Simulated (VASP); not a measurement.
# Pt (P6_3/mmc) in VASP: single point with r2SCAN

Aim: the single point of Pt with r2SCAN.

All numbers are computed with VASP 6.6.1; they aren't measurements. Logs are shortened: lines on timing, memory, paths and dates and some standing lists are left out, and cuts for length are marked.

**1. The cell of the first run**

The structure is hexagonal, space group P6_3/mmc (No. 194). Conventional cell: a = 2.717 Å, b = 2.717 Å, c = 4.724 Å, α = 90.00°, β = 90.00°, γ = 120.00°. Pt (site symmetry -6m2) has 12 Pt at 2.72 to 2.84 Å within 3.6 Å.

This isn't the form of Pt at room conditions, which is fcc.

**2. Single point, r2SCAN**

Input file POSCAR:

```
Pt
1.0
    2.7169419205      0.0000000000      0.0000000000
   -1.3584709603      2.3529407238      0.0000000000
    0.0000000000      0.0000000000      4.7237935282
Pt
2
Direct
    0.3333333333      0.6666666667      0.2500000000
    0.6666666667      0.3333333333      0.7500000000
```

Input file INCAR.step1:

```
ALGO     = Normal         # electronic algorithm
EDIFF    = 1E-5           # SCF threshold, eV
ENCUT    = 630            # plane-wave cutoff, eV
GGA      = PE             # functional
GGA_COMPAT= F            
ISMEAR   = -1             # smearing method
LASPH    = T              # aspherical terms in the spheres
LCHARG   = F              # write CHGCAR
LREAL    = F              # projectors in reciprocal space
LWAVE    = T              # write WAVECAR
NBANDS   = 25             # bands
NELM     = 120            # most SCF steps
PREC     = Accurate       # precision mode
SIGMA    = 0.05           # smearing width, eV
```

Input file INCAR.step2:

```
ALGO     = Normal         # electronic algorithm
EDIFF    = 1E-6           # SCF threshold, eV
ENCUT    = 630            # plane-wave cutoff, eV
GGA_COMPAT= F            
ISIF     = 2              # what is computed and relaxed
ISMEAR   = -1             # smearing method
ISTART   = 1            
LASPH    = T              # aspherical terms in the spheres
LCHARG   = F              # write CHGCAR
LMIXTAU  = T            
LREAL    = F              # projectors in reciprocal space
LWAVE    = F              # write WAVECAR
METAGGA  = R2SCAN         # meta-GGA
NBANDS   = 25             # bands
NELM     = 120            # most SCF steps
PREC     = Accurate       # precision mode
SIGMA    = 0.05           # smearing width, eV
```

Input file KPOINTS:

```
k-points
0
Gamma
  17 17 9
```

Potentials or basis: VASP PAW PBE potentials, release 64 (Pt_sv_GW).

Command:

```
cat potpaw_PBE.64/Pt_sv_GW/POTCAR > POTCAR
cp INCAR.step1 INCAR
mpirun -np 1 vasp_std > vasp.out
cp INCAR.step2 INCAR
mpirun -np 1 vasp_std > vasp.out
```

OUTCAR:

```text
EDIFF = 1E-6
   ENCUT = 630
   ISIF = 2
   ISMEAR = -1
   ISTART = 1
   LASPH = T
   LREAL = F
   METAGGA = R2SCAN
   NELM = 120
   PREC = Accurate

 ion  position               nearest neighbor table
   1  0.333  0.667  0.250-   2 2.84   2 2.84   2 2.84   2 2.84   2 2.84   2 2.84
   2  0.667  0.333  0.750-   1 2.84   1 2.84   1 2.84   1 2.84   1 2.84   1 2.84

  LATTYP: Found a hexagonal cell.
 ALAT       =     2.7169419205
 C/A-ratio  =     1.7386435435

  Lattice vectors:

 A1 = (   2.7169419205,   0.0000000000,   0.0000000000)
 A2 = (  -1.3584709603,   2.3529407238,   0.0000000000)
 A3 = (   0.0000000000,   0.0000000000,   4.7237935282)

Analysis of symmetry for initial positions (statically):
=====================================================================
 Subroutine PRICEL returns:
 Original cell was already a primitive cell.

 Routine SETGRP: Setting up the symmetry group for a
 hexagonal supercell.

 Subroutine GETGRP returns: Found 24 space group operations
 (whereof 12 operations were pure point group operations)
 out of a pool of 24 trial point group operations.

The static configuration has the point symmetry D_3d.
 The point group associated with its full space group is D_6h.

Analysis of symmetry for dynamics (positions and initial velocities):
=====================================================================
 Subroutine PRICEL returns:
 Original cell was already a primitive cell.

 Routine SETGRP: Setting up the symmetry group for a
 hexagonal supercell.

 Subroutine GETGRP returns: Found 24 space group operations
 (whereof 12 operations were pure point group operations)
 out of a pool of 24 trial point group operations.

The dynamic configuration has the point symmetry D_3d.
 The point group associated with its full space group is D_6h.

 Subroutine INISYM returns: Found 24 space group operations
 (whereof 12 operations are pure point group operations),
 and found     1 'primitive' translations

----------------------------------------------------------------------------------------

                                     Primitive cell

  volume of cell :      30.1983

  direct lattice vectors                    reciprocal lattice vectors
     2.716941921  0.000000000  0.000000000     0.368060867  0.212500041  0.000000000
    -1.358470960  2.352940724  0.000000000     0.000000000  0.425000082  0.000000000
     0.000000000  0.000000000  4.723793528     0.000000000  0.000000000  0.211694265

  length of vectors
     2.716941921  2.716941921  4.723793528     0.425000082  0.425000082  0.211694265

  position of ions in fractional coordinates (direct lattice)
     0.333333333  0.666666667  0.250000000
     0.666666667  0.333333333  0.750000000

  ion indices of the primitive-cell ions
   primitive index   ion index
                 1           1
                 2           2

----------------------------------------------------------------------------------------

 KPOINTS: k-points

Automatic generation of k-mesh.
 Grid dimensions read from file:
 generate k-points for:   17   17    9

 Generating k-lattice:

  Cartesian coordinates                     Fractional coordinates (reciprocal lattice)
     0.021650639  0.012500002  0.000000000     0.058823529 -0.000000000  0.000000000
     0.000000000  0.025000005  0.000000000     0.000000000  0.058823529  0.000000000
     0.000000000  0.000000000  0.023521585     0.000000000  0.000000000  0.111111111

  Length of vectors
     0.025000005  0.025000005  0.023521585

  Shift w.r.t. Gamma in fractional coordinates (k-lattice)
     0.000000000  0.000000000  0.000000000

 Subroutine IBZKPT returns following result:
 ===========================================

 Found    165 irreducible k-points:

 Following reciprocal coordinates:
            Coordinates               Weight
  0.000000  0.000000  0.000000      1.000000
  0.058824 -0.000000  0.000000      6.000000
  0.117647 -0.000000  0.000000      6.000000
  0.176471 -0.000000  0.000000      6.000000
  0.235294 -0.000000  0.000000      6.000000
  0.294118 -0.000000  0.000000      6.000000
[... 16 lines left out ...]
  0.411765  0.117647  0.000000     12.000000
  0.176471  0.176471  0.000000      6.000000
 [... further k-points ...]
   k-points           NKPTS =    165   k-points in BZ     NKDIM =    165   number of bands    NBANDS=     25
   number of dos      NEDOS =    301   number of ions     NIONS =      2
   total plane-waves  NPLWV =  23040
   dimension x,y,z NGX =    24 NGY =   24 NGZ =   40
   dimension x,y,z NGXF=    48 NGYF=   48 NGZF=   80
   ions per type =               2
   NGX,Y,Z   is equivalent  to a cutoff of  14.69, 14.69, 14.08 a.u.
   NGXF,Y,Z  is equivalent  to a cutoff of  29.37, 29.37, 28.15 a.u.
 SYSTEM =  unknown system
   PREC   = accura    normal or accurate (medium, high low for compatibility)
   ISTART =      1    job   : 0-new  1-cont  2-samecut
   ICHARG =      0    charge: 1-file 2-atom 10-const
   ISPIN  =      1    spin polarized calculation?
   LNONCOLLINEAR =      F non collinear calculations
   LSORBIT =      F    spin-orbit coupling
   LASPH  =      T    aspherical Exc in radial PAW
   ENCUT  =  630.0 eV  46.30 Ry    6.80 a.u.   5.56  5.56  9.67*2*pi/ulx,y,z
   NELM   =    120;   NELMIN=  2; NELMDL=  0     # of ELM steps
   EDIFF  = 0.1E-05   stopping-criterion for ELM
   LREAL  =      F    real-space projection
   EDIFFG = 0.1E-04   stopping-criterion for IOM
   NSW    =      0    number of steps for IOM
   IBRION =     -1    ionic relax: 0-MD 1-quasi-New 2-CG
   NFREE  =      0    steps in history (QN), initial steepest desc. (CG)
   ISIF   =      2    stress and relaxation
   ISYM   =      2    0-nonsym 1-usesym 2-fastsym
   POTIM  = 0.5000    time-step for ionic-motion
   TEBEG  =    0.0;   TEEND  =   0.0 temperature during run
   PSTRESS=    0.0 pullay stress
   NELECT =      36.0000    total number of electrons
   NUPDOWN=      -1.0000    fix difference up-down
   EMIN   =  10.00;   EMAX   =-10.00  energy-range for DOS
   EFERMI =   0.00;   METHOD = LEGACY
   ISMEAR =    -1;   SIGMA  =   0.05  broadening in eV -4-tet -1-fermi 0-gaus
   EFERMI_NEDOS =   21; number of points for ismear=-14 and -15
   IALGO  =     38    algorithm
   IMIX   =      4    mixing-type and parameters
     AMIX     =   0.40;   BMIX     =  1.00
     AMIX_MAG =   1.60;   BMIX_MAG =  1.00
  volume/ion in A,a.u.               =      15.10       101.89
  Fermi-wavevector in a.u.,A,eV,Ry     =   1.735861  3.280301 40.997252  3.013213
  Thomas-Fermi vector in A             =   2.809386
   LORBIT       =      0    0 simple, 1 ext, 2 COOP (PROOUT), +10 PAW based schemes
   METAGGA = R2SCAN    functional components
   LHFCALC =     F    Hartree Fock is set to
   AEXX    =    0.0000 exact exchange contribution
   IVDW    =     0    specifies the selected vdW correction
   LEPSILON=     F    determine dielectric tensor
   LRPA    =     F    only Hartree local field effects (RPA)
 non-spin polarized calculation
  energy-cutoff  :      630.00
  volume of cell :       30.20
 maximum number of plane-waves:      1111
 NGX is ok and might be reduce to    24

 number of electron      36.0000001 magnetization

 Free energy of the ion-electron system (eV)
  ---------------------------------------------------
  ext. energy  EPLUGINS =         0.00000000
  ---------------------------------------------------
  free energy    TOTEN  =      -102.71336524 eV

  energy without entropy =     -102.68872510  energy(sigma->0) =     -102.70104517

 E-fermi :  10.4078     XC(G=0): -15.2572

 val. band max:       10.4004051211   @ k =   0.2941   0.1765   0.0000
 cond. band min:      10.4216405808   @ k =   0.4118  -0.0000   0.2222
 fundamental gap:      0.0212354597
 Fermi energy:        10.4077952291

 k-point     1 :       0.0000    0.0000    0.0000
  band No.  band energies     occupation
      1     -90.2117      2.00000
      2     -90.1845      2.00000
      3     -43.9231      2.00000
      4     -43.6328      2.00000
      5     -43.6328      2.00000
      6     -43.5832      2.00000
[... 17 lines left out ...]
     24      28.5338      0.00000
     25      32.9677      0.00000

 k-point     2 :       0.0588   -0.0000    0.0000
  band No.  band energies     occupation
      1     -90.2101      2.00000
      2     -90.1836      2.00000
      3     -43.9178      2.00000
      4     -43.6494      2.00000
      5     -43.6378      2.00000
      6     -43.6000      2.00000
[... 17 lines left out ...]
     24      28.7360      0.00000
     25      32.1430      0.00000

 k-point     3 :       0.1176   -0.0000    0.0000
  band No.  band energies     occupation
      1     -90.2062      2.00000
      2     -90.1808      2.00000
      3     -43.9024      2.00000
      4     -43.6966      2.00000
      5     -43.6513      2.00000
      6     -43.6478      2.00000
[... 17 lines left out ...]
     24      29.0589      0.00000
     25      30.9139      0.00000

 k-point     4 :       0.1765   -0.0000    0.0000
  band No.  band energies     occupation
      1     -90.2000      2.00000
      2     -90.1769      2.00000
      3     -43.8782      2.00000
      4     -43.7678      2.00000
      5     -43.7197      2.00000
      6     -43.6715      2.00000
[... 17 lines left out ...]
     24      29.2438      0.00000
     25      29.4358      0.00000
[... 477 lines left out ...]
 k-point    22 :       0.3529    0.1176    0.0000
  band No.  band energies     occupation
      1     -90.1703      2.00000
      2     -90.1599      2.00000
      3     -44.0651      2.00000
      4     -44.0153      2.00000
      5     -43.7917      2.00000
      6     -43.7336      2.00000
[... 17 lines left out ...]
     24      24.6270      0.00000
     25      25.6563      0.00000

 k-point    23 :       0.4118    0.1176    0.0000
  band No.  band energies     occupation
      1     -90.1673      2.00000
      2     -90.1589      2.00000
      3     -44.0934      2.00000
      4     -44.0394      2.00000
      5     -43.8037      2.00000
      6     -43.7260      2.00000
[... 17 lines left out ...]
     24      23.2507      0.00000
     25      25.2132      0.00000

 k-point    24 :       0.1765    0.1765    0.0000
  band No.  band energies     occupation
      1     -90.1834      2.00000
      2     -90.1662      2.00000
      3     -43.9161      2.00000
      4     -43.9089      2.00000
      5     -43.8036      2.00000
      6     -43.7384      2.00000
[... 17 lines left out ...]
     24      27.4585      0.00000
     25      29.4297      0.00000

 [... further k-points ...]

------------------------ aborting loop because EDIFF is reached ----------------------------------------

  FORCE on cell =-STRESS in cart. coord.  units (eV):
  Direction    XX          YY          ZZ          XY          YZ          ZX
  --------------------------------------------------------------------------------------
  -------------------------------------------------------------------------------------
  Total        0.9821600      0.9821600      0.8274577     -0.0000000      0.0000000      0.0000000
  in kB       52.1087397     52.1087397     43.9009709     -0.0000000      0.0000000      0.0000000
  external PRESSURE =      49.3728167 kB  Pullay stress =       0.0000000 kB

 VOLUME and BASIS-vectors are now :
 -----------------------------------------------------------------------------
  energy-cutoff  :      630.00
  volume of cell :       30.20
      direct lattice vectors                 reciprocal lattice vectors
     2.716941921  0.000000000  0.000000000     0.368060867  0.212500041  0.000000000
    -1.358470960  2.352940724  0.000000000     0.000000000  0.425000082  0.000000000
     0.000000000  0.000000000  4.723793528     0.000000000  0.000000000  0.211694265

 POSITION                                       TOTAL-FORCE (eV/Angst)
 -----------------------------------------------------------------------------------
     -0.00000      1.56863      1.18095        -0.000000     -0.000000      0.000000
      1.35847      0.78431      3.54285         0.000000      0.000000      0.000000
 -----------------------------------------------------------------------------------
    total drift:                               -0.000000      0.000000     -0.000000

  FREE ENERGIE OF THE ION-ELECTRON SYSTEM (eV)
  ---------------------------------------------------
  free  energy   TOTEN  =      -102.7133652368 eV

  energy  without entropy=     -102.6887251022  energy(sigma->0) =     -102.70104517
```

Run time: 13 min. Hardware: 1 thread of AMD EPYC 7R43 (Zen 3), shared host; peak memory 0.24 GiB.

What came out:

- Free energy: -102.7134 eV
- Pressure: 4.9 GPa
- Band gap on the k mesh: zero (bands 18 and 19 overlap by 1.41 eV)

Levels at points of the mesh, in eV from the Fermi level:
| k point | band 16 | band 17 | band 18 | band 19 | band 20 | band 21 |
| --- | --- | --- | --- | --- | --- | --- |
| (0.00, 0.00, 0.00) | -2.03 | -2.03 | -0.69 | -0.28 | -0.28 | 5.26 |

Caveat: the cell stands under pressure; the PAW data sets were made with another functional, which shifts forces and pressure a little; spin-orbit coupling is left out, which moves the levels of the heavy elements.

The gap in the log of VASP goes by the Fermi energy; the results here count the filled bands.